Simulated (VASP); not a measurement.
The system is Co.

```xyz
2
Lattice="2.4720 0.0000 0.0000 -1.2360 2.1408 0.0000 0.0000 0.0000 4.0211" Properties=species:S:1:pos:R:3 pbc="T T T"
Co    1.2360    0.7136    3.0159
Co    0.0000    1.4272    1.0053
```

Base run:

| Item | Value |
| --- | --- |
| Program | VASP 6.6.1 |
| Functional | PBEsol |
| Potentials or basis | VASP PAW PBE potentials, release 64 (Co_sv) |
| Cutoff | 690 eV |
| k mesh | 10 × 10 × 6 |
| Occupations | fermi-dirac, width 0.05 eV |
| Spin | collinear spin, ferromagnetic start |
| Starting moments | [1.0, 1.0] μB |
| Fixed moment | 2 μB |

Its results: pressure -14.1 GPa; site moments Co +1.05 μB.

Q: The run is repeated on the same cell with these changes: fixed moment from 2 μB to 8 μB; moments at the start from [1.0, 1.0] to [4.0, 4.0]. What comes out?

A: Pressure 109.6 GPa; site moments Co +3.33 μB.

Caveats: the PAW data sets were made with another functional, which shifts forces and pressure a little; the total moment is fixed, so each spin has its own Fermi level and the state may be an excited one; the cell stands under tension (at least some runs); the stress differs along the axes, from 106 to 117 GPa (at least some runs).

Timing: of two timed runs behind this (PBEsol single point; inputs of 2 atoms), the shorter took 92 s of wall time and the longer 2 min, on one MPI rank of Intel Xeon 6975P-C (Granite Rapids) or Intel Xeon Platinum 8259CL (Skylake/Cascade Lake). Launch command: `mpirun -np 1 vasp_std > vasp.out`. The hosts were shared with other jobs.
